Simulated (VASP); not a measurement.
# PbSe (Pm-3m) in VASP: further runs

PbSe is run at these levels: PBE-based screened hybrid with 5 % exact exchange, PBE-based screened hybrid with 10 % exact exchange, PBE-based screened hybrid with 20 % exact exchange, PBE-based screened hybrid with 25 % exact exchange; tasks: single point.

Program: VASP 6.6.1. These are calculated values, not measurements. Logs are shortened: lines on timing, memory, paths and dates and some standing lists are left out, and cuts for length are marked.

## 1. The cell of the first run

Symmetry: Pm-3m, No. 221, cubic system. The conventional cell has a = 3.784 Å, b = 3.784 Å, c = 3.784 Å, α = 90.00°, β = 90.00°, γ = 90.00°. Within 4.3 Å of Pb (site symmetry m-3m) lie 8 Se at 3.28 Å and 6 Pb at 3.78 Å. Se (site symmetry m-3m) has 8 Pb at 3.28 Å and 6 Se at 3.78 Å within 4.3 Å.

## 2. Single point, PBE-based screened hybrid with 5 % exact exchange

Input file POSCAR:

```
PbSe
1.0
    3.7843220000      0.0000000000      0.0000000000
    0.0000000000      3.7843220000      0.0000000000
    0.0000000000      0.0000000000      3.7843220000
Pb Se
1 1
Direct
    0.0000000000      0.0000000000      0.0000000000
    0.5000000000      0.5000000000      0.5000000000
```

Input file INCAR.step1:

```
PREC = Accurate ; ENCUT = 520
EDIFF = 1E-5 ; ISMEAR = -1
SIGMA = 0.05 ; LREAL = False
LASPH = True ; NELM = 60
ALGO = Normal ; ISIF = 2
LWAVE = True ; LCHARG = False
GGA = PE ; NBANDS = 17
```

Input file INCAR.step2:

```
PREC = Accurate ; ENCUT = 520
EDIFF = 1E-6 ; ISMEAR = -1
SIGMA = 0.05 ; LREAL = False
LASPH = True ; NELM = 60
ALGO = Normal ; ISIF = 2
LWAVE = False ; LCHARG = False
GGA = PE ; LHFCALC = True
AEXX = 0.05 ; HFSCREEN = 0.2
PRECFOCK = Normal ; ISTART = 1
NBANDS = 17
```

Input file KPOINTS:

```
Automatic mesh
0
Gamma
  4 4 4
```

Potentials or basis: VASP PAW PBE potentials, release 64 (Pb_d, Se).

Command:

```
cat potpaw_PBE.64/Pb_d/POTCAR potpaw_PBE.64/Se/POTCAR > POTCAR
cp INCAR.step1 INCAR
mpirun -np 1 vasp_std > vasp.out
cp INCAR.step2 INCAR
mpirun -np 1 vasp_std > vasp.out
```

OUTCAR:

```text
PREC = Accurate
   ENCUT = 520
   EDIFF = 1E-6
   ISMEAR = -1
   LREAL = False
   LASPH = True
   NELM = 60
   ISIF = 2
   GGA = PE
   LHFCALC = True
   AEXX = 0.05
   HFSCREEN = 0.2
   PRECFOCK = Normal
   ISTART = 1

 ion  position               nearest neighbor table
   1  0.000  0.000  0.000-   2 3.28   2 3.28   2 3.28   2 3.28   2 3.28   2 3.28   2 3.28   2 3.28

   2  0.500  0.500  0.500-   1 3.28   1 3.28   1 3.28   1 3.28   1 3.28   1 3.28   1 3.28   1 3.28

  LATTYP: Found a simple cubic cell.
 ALAT       =     3.7843220000

  Lattice vectors:

 A1 = (   3.7843220000,   0.0000000000,   0.0000000000)
 A2 = (   0.0000000000,   3.7843220000,   0.0000000000)
 A3 = (   0.0000000000,   0.0000000000,   3.7843220000)

Analysis of symmetry for initial positions (statically):
=====================================================================
 Subroutine PRICEL returns:
 Original cell was already a primitive cell.

 Routine SETGRP: Setting up the symmetry group for a
 simple cubic supercell.

 Subroutine GETGRP returns: Found 48 space group operations
 (whereof 48 operations were pure point group operations)
 out of a pool of 48 trial point group operations.

The static configuration has the point symmetry O_h .

Analysis of symmetry for dynamics (positions and initial velocities):
=====================================================================
 Subroutine PRICEL returns:
 Original cell was already a primitive cell.

 Routine SETGRP: Setting up the symmetry group for a
 simple cubic supercell.

 Subroutine GETGRP returns: Found 48 space group operations
 (whereof 48 operations were pure point group operations)
 out of a pool of 48 trial point group operations.

The dynamic configuration has the point symmetry O_h .

 Subroutine INISYM returns: Found 48 space group operations
 (whereof 48 operations are pure point group operations),
 and found     1 'primitive' translations

----------------------------------------------------------------------------------------

                                     Primitive cell

  volume of cell :      54.1956

  direct lattice vectors                    reciprocal lattice vectors
     3.784322000  0.000000000  0.000000000     0.264248127  0.000000000  0.000000000
     0.000000000  3.784322000  0.000000000     0.000000000  0.264248127  0.000000000
     0.000000000  0.000000000  3.784322000     0.000000000  0.000000000  0.264248127

  length of vectors
     3.784322000  3.784322000  3.784322000     0.264248127  0.264248127  0.264248127

  position of ions in fractional coordinates (direct lattice)
     0.000000000  0.000000000  0.000000000
     0.500000000  0.500000000  0.500000000

  ion indices of the primitive-cell ions
   primitive index   ion index
                 1           1
                 2           2

----------------------------------------------------------------------------------------

 KPOINTS: Automatic mesh

Automatic generation of k-mesh.
 Grid dimensions read from file:
 generate k-points for:    4    4    4

 Generating k-lattice:

  Cartesian coordinates                     Fractional coordinates (reciprocal lattice)
     0.066062032  0.000000000  0.000000000     0.250000000  0.000000000  0.000000000
     0.000000000  0.066062032  0.000000000     0.000000000  0.250000000  0.000000000
     0.000000000  0.000000000  0.066062032     0.000000000  0.000000000  0.250000000

  Length of vectors
     0.066062032  0.066062032  0.066062032

  Shift w.r.t. Gamma in fractional coordinates (k-lattice)
     0.000000000  0.000000000  0.000000000

 Subroutine IBZKPT returns following result:
 ===========================================

 Found     10 irreducible k-points:

 Following reciprocal coordinates:
            Coordinates               Weight
  0.000000  0.000000  0.000000      1.000000
  0.250000  0.000000  0.000000      6.000000
  0.500000  0.000000  0.000000      3.000000
  0.250000  0.250000  0.000000     12.000000
  0.500000  0.250000  0.000000     12.000000
  0.500000  0.500000  0.000000      3.000000
  0.250000  0.250000  0.250000      8.000000
  0.500000  0.250000  0.250000     12.000000
  0.500000  0.500000  0.250000      6.000000
  0.500000  0.500000  0.500000      1.000000
   k-points           NKPTS =     10   k-points in BZ     NKDIM =     64   number of bands    NBANDS=     17
   number of dos      NEDOS =    301   number of ions     NIONS =      2
   total plane-waves  NPLWV =  21952
   dimension x,y,z NGX =    28 NGY =   28 NGZ =   28
   dimension x,y,z NGXF=    56 NGYF=   56 NGZF=   56
   ions per type =               1   1
   NGX,Y,Z   is equivalent  to a cutoff of  12.30, 12.30, 12.30 a.u.
   NGXF,Y,Z  is equivalent  to a cutoff of  24.60, 24.60, 24.60 a.u.
 SYSTEM =  unknown system
   PREC   = accura    normal or accurate (medium, high low for compatibility)
   ISTART =      1    job   : 0-new  1-cont  2-samecut
   ICHARG =      0    charge: 1-file 2-atom 10-const
   ISPIN  =      1    spin polarized calculation?
   LNONCOLLINEAR =      F non collinear calculations
   LSORBIT =      F    spin-orbit coupling
   LASPH  =      T    aspherical Exc in radial PAW
   ENCUT  =  520.0 eV  38.22 Ry    6.18 a.u.   7.04  7.04  7.04*2*pi/ulx,y,z
   NELM   =     60;   NELMIN=  2; NELMDL=  0     # of ELM steps
   EDIFF  = 0.1E-05   stopping-criterion for ELM
   LREAL  =      F    real-space projection
   EDIFFG = 0.1E-04   stopping-criterion for IOM
   NSW    =      0    number of steps for IOM
   IBRION =     -1    ionic relax: 0-MD 1-quasi-New 2-CG
   NFREE  =      0    steps in history (QN), initial steepest desc. (CG)
   ISIF   =      2    stress and relaxation
   ISYM   =      3    0-nonsym 1-usesym 2-fastsym
   POTIM  = 0.5000    time-step for ionic-motion
   TEBEG  =    0.0;   TEEND  =   0.0 temperature during run
   PSTRESS=    0.0 pullay stress
   NELECT =      20.0000    total number of electrons
   NUPDOWN=      -1.0000    fix difference up-down
   EMIN   =  10.00;   EMAX   =-10.00  energy-range for DOS
   EFERMI =   0.00;   METHOD = LEGACY
   ISMEAR =    -1;   SIGMA  =   0.05  broadening in eV -4-tet -1-fermi 0-gaus
   EFERMI_NEDOS =   21; number of points for ismear=-14 and -15
   IALGO  =     38    algorithm
   IMIX   =      1    mixing-type and parameters
     AMIX     =   0.40;   BMIX     =  1.00
     AMIX_MAG =   1.60;   BMIX_MAG =  1.00
  volume/ion in A,a.u.               =      27.10       182.87
  Fermi-wavevector in a.u.,A,eV,Ry     =   1.174258  2.219025 18.760817  1.378881
  Thomas-Fermi vector in A             =   2.310658
   LORBIT       =      0    0 simple, 1 ext, 2 COOP (PROOUT), +10 PAW based schemes
   GGA     = PE    functional components
   LHFCALC =     T    Hartree Fock is set to
   PRECFOCK=normal    Normal, Fast or Accurate (Low or Medium for compatibility)
   ENCUT4O =  -1.0   cutoff for four orbital integrals eV
   NKREDX  =     1    reduce k-point grid by
   NKREDY  =     1    reduce k-point grid by
   NKREDZ  =     1    reduce k-point grid by
   AEXX    =    0.0500 exact exchange contribution
   HFSCREEN=    0.2000 screening length (either q_TF or 0.3 A-1)
   HFSCREENC=   0.2000 screening length for correlation (either q_TF or 0.3 A-1)
   ENCUTFOCK=  -1.0 apply spherical cutoff to Coloumb kernel
   IVDW    =     0    specifies the selected vdW correction
   LEPSILON=     F    determine dielectric tensor
   LRPA    =     F    only Hartree local field effects (RPA)
 non-spin polarized calculation
  energy-cutoff  :      520.00
  volume of cell :       54.20
 maximum number of plane-waves:      1492
  NGX = 24; NGY = 24; NGZ = 24

 number of electron      20.0000009 magnetization

 Free energy of the ion-electron system (eV)
  ---------------------------------------------------
  ext. energy  EPLUGINS =         0.00000000
  ---------------------------------------------------
  free energy    TOTEN  =        -7.92013145 eV

  energy without entropy =       -7.91037239  energy(sigma->0) =       -7.91525192

 E-fermi :   5.2687     XC(G=0):  -9.6046

 val. band max:        5.1523632281   @ k =   0.5000   0.2500   0.0000
 cond. band min:       5.2974491755   @ k =   0.5000   0.5000   0.0000
 fundamental gap:      0.1450859474
 Fermi energy:         5.2687022222

 k-point     1 :       0.0000    0.0000    0.0000
  band No.  band energies     occupation
      1     -12.0515      2.00000
      2     -12.0515      2.00000
      3     -11.9017      2.00000
      4     -11.9017      2.00000
      5     -11.9017      2.00000
      6      -8.1729      2.00000
[... 9 lines left out ...]
     16      16.7385      0.00000
     17      18.2967      0.00000

 k-point     2 :       0.2500    0.0000    0.0000
  band No.  band energies     occupation
      1     -12.0482      2.00000
      2     -11.9940      2.00000
      3     -11.9231      2.00000
      4     -11.9231      2.00000
      5     -11.8998      2.00000
      6      -7.7306      2.00000
[... 9 lines left out ...]
     16      15.8883      0.00000
     17      17.7383      0.00000

 k-point     3 :       0.5000    0.0000    0.0000
  band No.  band energies     occupation
      1     -12.0448      2.00000
      2     -11.9443      2.00000
      3     -11.9443      2.00000
      4     -11.9369      2.00000
      5     -11.8979      2.00000
      6      -7.0862      2.00000
[... 9 lines left out ...]
     16      18.4931      0.00000
     17      18.7410      0.00000

 k-point     4 :       0.2500    0.2500    0.0000
  band No.  band energies     occupation
      1     -12.0190      2.00000
      2     -11.9605      2.00000
      3     -11.9566      2.00000
      4     -11.9213      2.00000
      5     -11.9187      2.00000
      6      -7.3246      2.00000
[... 9 lines left out ...]
     16      15.0524      0.00000
     17      15.5918      0.00000

 k-point     5 :       0.5000    0.2500    0.0000
  band No.  band energies     occupation
      1     -12.0091      2.00000
      2     -11.9892      2.00000
      3     -11.9400      2.00000
      4     -11.9169      2.00000
      5     -11.9080      2.00000
      6      -6.7812      2.00000
[... 9 lines left out ...]
     16      15.8052      0.00000
     17      16.6809      0.00000

 k-point     6 :       0.5000    0.5000    0.0000
  band No.  band energies     occupation
      1     -12.0322      2.00000
      2     -11.9888      2.00000
      3     -11.9357      2.00000
      4     -11.9357      2.00000
      5     -11.8635      2.00000
      6      -6.4297      2.00000
[... 9 lines left out ...]
     16      14.5934      0.00000
     17      14.5934      0.00000

 k-point     7 :       0.2500    0.2500    0.2500
  band No.  band energies     occupation
      1     -11.9588      2.00000
      2     -11.9586      2.00000
      3     -11.9586      2.00000
      4     -11.9430      2.00000
      5     -11.9430      2.00000
      6      -6.9831      2.00000
[... 9 lines left out ...]
     16      15.4014      0.00000
     17      17.9527      0.00000

 k-point     8 :       0.5000    0.2500    0.2500
  band No.  band energies     occupation
      1     -11.9852      2.00000
      2     -11.9684      2.00000
      3     -11.9554      2.00000
      4     -11.9410      2.00000
      5     -11.8967      2.00000
      6      -6.5598      2.00000
[... 9 lines left out ...]
     16      15.5438      0.00000
     17      18.3870      0.00000

 k-point     9 :       0.5000    0.5000    0.2500
  band No.  band energies     occupation
      1     -12.0125      2.00000
      2     -11.9645      2.00000
      3     -11.9645      2.00000
      4     -11.9251      2.00000
      5     -11.8622      2.00000
      6      -6.3123      2.00000
[... 9 lines left out ...]
     16      17.2708      0.00000
     17      18.9826      0.00000

 k-point    10 :       0.5000    0.5000    0.5000
  band No.  band energies     occupation
      1     -11.9929      2.00000
      2     -11.9929      2.00000
      3     -11.9929      2.00000
      4     -11.8610      2.00000
      5     -11.8610      2.00000
      6      -6.1840      2.00000
[... 9 lines left out ...]
     16      19.3165      0.00000
     17      22.8392      0.00000

------------------------ aborting loop because EDIFF is reached ----------------------------------------

  FORCE on cell =-STRESS in cart. coord.  units (eV):
  Direction    XX          YY          ZZ          XY          YZ          ZX
  --------------------------------------------------------------------------------------
  -------------------------------------------------------------------------------------
  Total        0.0504281      0.0504281      0.0504281      0.0000000      0.0000000     -0.0000000
  in kB        1.4907998      1.4907998      1.4907998      0.0000000      0.0000000     -0.0000000
  external PRESSURE =       1.4907998 kB  Pullay stress =       0.0000000 kB

 VOLUME and BASIS-vectors are now :
 -----------------------------------------------------------------------------
  energy-cutoff  :      520.00
  volume of cell :       54.20
      direct lattice vectors                 reciprocal lattice vectors
     3.784322000  0.000000000  0.000000000     0.264248127  0.000000000  0.000000000
     0.000000000  3.784322000  0.000000000     0.000000000  0.264248127  0.000000000
     0.000000000  0.000000000  3.784322000     0.000000000  0.000000000  0.264248127

 POSITION                                       TOTAL-FORCE (eV/Angst)
 -----------------------------------------------------------------------------------
      0.00000      0.00000      0.00000         0.000000      0.000000      0.000000
      1.89216      1.89216      1.89216         0.000000      0.000000      0.000000
 -----------------------------------------------------------------------------------
    total drift:                               -0.000002      0.000000     -0.000000

  FREE ENERGIE OF THE ION-ELECTRON SYSTEM (eV)
  ---------------------------------------------------
  free  energy   TOTEN  =        -7.9201314457 eV

  energy  without entropy=       -7.9103723888  energy(sigma->0) =       -7.91525192
```

Run time: 5 min. Hardware: 1 thread of Intel Xeon Platinum 8488C (Sapphire Rapids), shared host; peak memory 0.28 GiB.

What came out:

```yaml
Free_energy: -7.9201 eV
Pressure: 0.1 GPa
Band_gap_on_the_k_mesh: zero (bands 10 and 11 overlap by 0.56 eV)
```

Levels at points of the mesh, in eV from the Fermi level:
| k point | band 7 | band 8 | band 9 | band 10 | band 11 | band 12 | band 13 | band 14 |
| --- | --- | --- | --- | --- | --- | --- | --- | --- |
| (0.00, 0.00, 0.00) | -7.15 | -1.51 | -1.51 | -1.51 | 5.27 | 5.27 | 6.25 | 6.25 |
| (0.50, 0.00, 0.00) | -9.12 | -0.25 | -0.25 | -0.24 | 0.20 | 3.53 | 3.53 | 6.67 |
| (0.50, 0.50, 0.00) | -7.59 | -4.42 | -4.42 | 0.03 | 4.29 | 4.29 | 5.14 | 6.95 |
| (0.50, 0.50, 0.50) | -6.52 | -2.36 | -2.36 | -2.36 | -0.54 | -0.54 | -0.54 | 14.05 |

Caveat: the k points lie up to 0.42 Å⁻¹ apart, too coarse for converged energies and pressures of a metal; the PAW data sets were made with another functional, which shifts forces and pressure a little; spin-orbit coupling is left out, which moves the levels of the heavy elements.

## 3. Single point, PBE-based screened hybrid with 10 % exact exchange

POSCAR is that of step 2.

Input file INCAR.step1:

```
PREC = Accurate
ENCUT = 520
EDIFF = 1E-5
ISMEAR = -1
SIGMA = 0.05
LREAL = F
LASPH = T
NELM = 80
ALGO = Normal
ISIF = 2
LWAVE = T
LCHARG = F
GGA = PE
NBANDS = 17
```

Input file INCAR.step2:

```
PREC = Accurate
ENCUT = 520
EDIFF = 1E-6
ISMEAR = -1
SIGMA = 0.05
LREAL = F
LASPH = T
NELM = 80
ALGO = Normal
ISIF = 2
LWAVE = F
LCHARG = F
GGA = PE
LHFCALC = T
AEXX = 0.1
HFSCREEN = 0.2
PRECFOCK = Normal
ISTART = 1
NBANDS = 17
```

Input file KPOINTS:

```
regular mesh
0
Gamma
  4 4 4
```

Potentials or basis: VASP PAW PBE potentials, release 64 (Pb_d, Se).

Command:

```
cat potpaw_PBE.64/Pb_d/POTCAR potpaw_PBE.64/Se/POTCAR > POTCAR
cp INCAR.step1 INCAR
mpirun -np 1 vasp_std > vasp.out
cp INCAR.step2 INCAR
mpirun -np 1 vasp_std > vasp.out
```

It took 6.7 min on 1 thread of Intel Xeon Platinum 8488C (Sapphire Rapids), shared host; peak memory 0.28 GiB.

Results (log left out):

| Property | Result |
| --- | --- |
| Free energy | -8.2158 eV |
| Pressure | -0.2 GPa |
| Band gap on the k mesh | zero (bands 10 and 11 overlap by 0.50 eV) |

Levels at points of the mesh, in eV from the Fermi level:
```tsv
k point	band 8	band 9	band 10	band 11	band 12	band 13
(0.00, 0.00, 0.00)	-1.54	-1.54	-1.54	5.41	5.41	6.45
(0.50, 0.00, 0.00)	-0.26	-0.26	-0.23	0.30	3.67	3.67
(0.50, 0.50, 0.00)	-4.50	-4.50	0.03	4.46	4.46	5.33
(0.50, 0.50, 0.50)	-2.42	-2.42	-2.42	-0.46	-0.46	-0.46
```

Caveat: the k points lie up to 0.42 Å⁻¹ apart; the PAW data sets were made with another functional, which shifts forces and pressure a little; spin-orbit coupling is left out, which moves the levels of the heavy elements.

(Part 1 of 2 ends here.)

The gap in the log of VASP goes by the Fermi energy; the results here count the filled bands.